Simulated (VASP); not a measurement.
# Be6S (R-3) in VASP: single point with PBE

Aim: the single point of Be6S with PBE.

Everything below comes from runs of VASP 6.6.1. Logs are shortened: lines on timing, memory, paths and dates and some standing lists are left out, and cuts for length are marked.

### Step 1. The cell of the first run

It takes space group R-3 (No. 148, trigonal). The conventional cell has a = 3.862 Å, b = 3.862 Å, c = 16.866 Å, α = 90.00°, β = 90.00°, γ = 120.00°. Within 2.9 Å of Be (site symmetry 1) lie 9 Be at 2.23 to 2.24 Å and 1 S at 2.30 Å. Within 3.0 Å of S (site symmetry -3) lie 6 Be at 2.30 Å.

The cell was generated, and may not be a known phase.

### Step 2. Single point, PBE

File INCAR:

```
SYSTEM = Be6S
PREC = Accurate ; ENCUT = 520
EDIFF = 1E-6 ; ISMEAR = 0
SIGMA = 0.1 ; LREAL = .False.
LASPH = .True. ; NELM = 60
ALGO = Normal ; ISIF = 2
LWAVE = .False. ; LCHARG = .True.
GGA = PE ; LELF = .True.
LVHAR = .True. ; NBANDS = 18
```

File KPOINTS:

```
Automatic mesh
0
Gamma
  12 12 12
  0 0 0
```

File POSCAR:

```
Be6S
1.0
    1.9311799528      1.1149672656      5.6219359485
   -1.9311799528      1.1149672656      5.6219359485
    0.0000000000     -2.2299345312      5.6219359485
Be S
6 1
Direct
    0.2216663641      0.8874815633      0.5531805341
    0.5531805341      0.2216663641      0.8874815633
    0.1125184367      0.4468194659      0.7783336359
    0.4468194659      0.7783336359      0.1125184367
    0.7783336359      0.1125184367      0.4468194659
    0.8874815633      0.5531805341      0.2216663641
    0.0000000000      0.0000000000      0.0000000000
```

Potentials or basis: VASP PAW PBE potentials, release 64 (Be, S).

Launch:

```bash
$ cat potpaw_PBE.64/Be/POTCAR potpaw_PBE.64/S/POTCAR > POTCAR
$ mpirun -np 1 vasp_std > vasp.out
```

OUTCAR:

```text
SYSTEM = Be6S
   PREC = Accurate
   ENCUT = 520
   EDIFF = 1E-6
   ISMEAR = 0
   LREAL = .False.
   LASPH = .True.
   NELM = 60
   ISIF = 2
   GGA = PE

 ion  position               nearest neighbor table
   1  0.222  0.887  0.553-   2 2.23   6 2.23   2 2.23   6 2.23   3 2.23   4 2.23   5 2.24   6 2.24
                             2 2.24   7 2.30
   2  0.553  0.222  0.887-   1 2.23   6 2.23   6 2.23   1 2.23   5 2.23   3 2.23   4 2.24   1 2.24
                             6 2.24   7 2.30
   3  0.113  0.447  0.778-   4 2.23   5 2.23   4 2.23   5 2.23   1 2.23   2 2.23   6 2.24   5 2.24
                             4 2.24   7 2.30
   4  0.447  0.778  0.113-   5 2.23   3 2.23   3 2.23   5 2.23   1 2.23   6 2.23   2 2.24   5 2.24
                             3 2.24   7 2.30
   5  0.778  0.113  0.447-   4 2.23   3 2.23   4 2.23   3 2.23   6 2.23   2 2.23   1 2.24   3 2.24
                             4 2.24   7 2.30
   6  0.887  0.553  0.222-   2 2.23   1 2.23   2 2.23   1 2.23   5 2.23   4 2.23   3 2.24   1 2.24
                             2 2.24   7 2.30
   7  0.000  0.000  0.000-   1 2.30   3 2.30   5 2.30   6 2.30   2 2.30   4 2.30

  LATTYP: Found a trigonal (rhomboedric) cell.
 ALAT       =     6.0480386757
 COS(alpha) =     0.7960863187

  Lattice vectors:

 A1 = (   1.9311799528,   1.1149672656,   5.6219359485)
 A2 = (  -1.9311799528,   1.1149672656,   5.6219359485)
 A3 = (   0.0000000000,  -2.2299345312,   5.6219359485)

Analysis of symmetry for initial positions (statically):
=====================================================================
 Subroutine PRICEL returns:
 Original cell was already a primitive cell.

 Routine SETGRP: Setting up the symmetry group for a
 trigonal (rhombohedral) supercell.

 Subroutine GETGRP returns: Found  6 space group operations
 (whereof  6 operations were pure point group operations)
 out of a pool of 12 trial point group operations.

The static configuration has the point symmetry S_6 .

Analysis of symmetry for dynamics (positions and initial velocities):
=====================================================================
 Subroutine PRICEL returns:
 Original cell was already a primitive cell.

 Routine SETGRP: Setting up the symmetry group for a
 trigonal (rhombohedral) supercell.

 Subroutine GETGRP returns: Found  6 space group operations
 (whereof  6 operations were pure point group operations)
 out of a pool of 12 trial point group operations.

The dynamic configuration has the point symmetry S_6 .

 Subroutine INISYM returns: Found  6 space group operations
 (whereof  6 operations are pure point group operations),
 and found     1 'primitive' translations
[... 108 lines left out ...]
   NSW    =      0    number of steps for IOM
   IBRION =     -1    ionic relax: 0-MD 1-quasi-New 2-CG
   NFREE  =      0    steps in history (QN), initial steepest desc. (CG)
   ISIF   =      2    stress and relaxation
   ISYM   =      2    0-nonsym 1-usesym 2-fastsym
   POTIM  = 0.5000    time-step for ionic-motion
   TEBEG  =    0.0;   TEEND  =   0.0 temperature during run
   PSTRESS=    0.0 pullay stress
   NELECT =      18.0000    total number of electrons
   NUPDOWN=      -1.0000    fix difference up-down
   EMIN   =  10.00;   EMAX   =-10.00  energy-range for DOS
   EFERMI =   0.00;   METHOD = LEGACY
   ISMEAR =     0;   SIGMA  =   0.10  broadening in eV -4-tet -1-fermi 0-gaus
   EFERMI_NEDOS =   21; number of points for ismear=-14 and -15
   IALGO  =     38    algorithm
   IMIX   =      4    mixing-type and parameters
     AMIX     =   0.40;   BMIX     =  1.00
     AMIX_MAG =   1.60;   BMIX_MAG =  1.00
  volume/ion in A,a.u.               =      10.38        70.02
  Fermi-wavevector in a.u.,A,eV,Ry     =   1.028312  1.943228 14.387155  1.057426
  Thomas-Fermi vector in A             =   2.162302
   LORBIT       =      0    0 simple, 1 ext, 2 COOP (PROOUT), +10 PAW based schemes
   GGA     = PE    functional components
   LHFCALC =     F    Hartree Fock is set to
   AEXX    =    0.0000 exact exchange contribution
   IVDW    =     0    specifies the selected vdW correction
   LEPSILON=     F    determine dielectric tensor
   LRPA    =     F    only Hartree local field effects (RPA)
 non-spin polarized calculation
 Gauss-broadening in eV      SIGMA  =   0.10
  energy-cutoff  :      520.00
  volume of cell :       72.63
 maximum number of plane-waves:      1978
 NGX is ok and might be reduce to    48

 number of electron      18.0000000 magnetization

 Free energy of the ion-electron system (eV)
  ---------------------------------------------------
  ext. energy  EPLUGINS =         0.00000000
  ---------------------------------------------------
  free energy    TOTEN  =       -25.37472771 eV

  energy without entropy =      -25.36573962  energy(sigma->0) =      -25.37023366

 E-fermi :   5.5828     XC(G=0): -10.0408

 val. band max:        5.5811472666   @ k =   0.5000  -0.2500  -0.3333
 cond. band min:       5.5927764264   @ k =  -0.1667   0.5000   0.1667
 fundamental gap:      0.0116291598
 Fermi energy:         5.5828262465

 k-point     1 :       0.0000    0.0000    0.0000
  band No.  band energies     occupation
      1      -8.7608      2.00000
      2      -3.3728      2.00000
      3      -2.1467      2.00000
      4       2.6765      2.00000
      5       2.6765      2.00000
      6       4.3748      2.00000
[... 481 lines left out ...]
      5       1.5009      2.00000
      6       1.9849      2.00000
[... 10 lines left out ...]
     17      12.0437      0.00000
     18      13.8153      0.00000

 [... further k-points ...]
[... 5 lines left out ...]
  --------------------------------------------------------------------------------------
  -------------------------------------------------------------------------------------
  Total        0.0364415      0.0364415      0.0401938     -0.0000000      0.0000000      0.0000000
  in kB        0.8038689      0.8038689      0.8866413     -0.0000006      0.0000000      0.0000000
  external PRESSURE =       0.8314597 kB  Pullay stress =       0.0000000 kB

 VOLUME and BASIS-vectors are now :
 -----------------------------------------------------------------------------
  energy-cutoff  :      520.00
  volume of cell :       72.63
      direct lattice vectors                 reciprocal lattice vectors
     1.931179953  1.114967266  5.621935949     0.258909067  0.149481220  0.059291557
    -1.931179953  1.114967266  5.621935949    -0.258909067  0.149481220  0.059291557
     0.000000000 -2.229934531  5.621935949     0.000000000 -0.298962439  0.059291557

 POSITION                                       TOTAL-FORCE (eV/Angst)
 -----------------------------------------------------------------------------------
     -1.28581      0.00311      9.34550         0.000483      0.000166      0.006822
      0.64021     -1.11510      9.34550        -0.000385      0.000335      0.006822
     -0.64560     -1.11199      7.52030         0.000098      0.000501     -0.006822
     -0.64021      1.11510      7.52030         0.000385     -0.000335     -0.006822
      1.28581     -0.00311      7.52030        -0.000483     -0.000166     -0.006822
      0.64560      1.11199      9.34550        -0.000098     -0.000501      0.006822
      0.00000      0.00000      0.00000        -0.000000      0.000000      0.000000
 -----------------------------------------------------------------------------------
    total drift:                               -0.000000     -0.000000      0.000000

  FREE ENERGIE OF THE ION-ELECTRON SYSTEM (eV)
  ---------------------------------------------------
  free  energy   TOTEN  =       -25.3747277128 eV

  energy  without entropy=      -25.3657396164  energy(sigma->0) =      -25.37023366
```

stdout:

```text
POSCAR found type information on POSCAR BeS
 POSCAR found :  2 types and       7 ions
 scaLAPACK will be used
 LDA part: xc-table for (Slater+PW92), standard interpolation
 POSCAR, INCAR and KPOINTS ok, starting setup
 FFT: planning ... GRIDC
 FFT: planning ... GRID_SOFT
 FFT: planning ... GRID
 WAVECAR not read
 entering main loop
```

Wall time 8.6 min (1 thread of Intel Xeon 6975P-C (Granite Rapids), shared host); peak memory 0.52 GiB.

Results:

```yaml
Free_energy: -25.3747 eV
Pressure: 0.1 GPa
Largest_force: 0.007 eV/Å
Band_gap_on_the_k_mesh: zero (bands 9 and 10 overlap by 1.58 eV)
```

Forces in eV/Å, atoms in the order of the input:
```
Be   0.000  0.000  0.007
Be   0.000  0.000  0.007
Be   0.000  0.001 -0.007
Be   0.000  0.000 -0.007
Be   0.000  0.000 -0.007
Be   0.000 -0.001  0.007
S    0.000  0.000  0.000
```
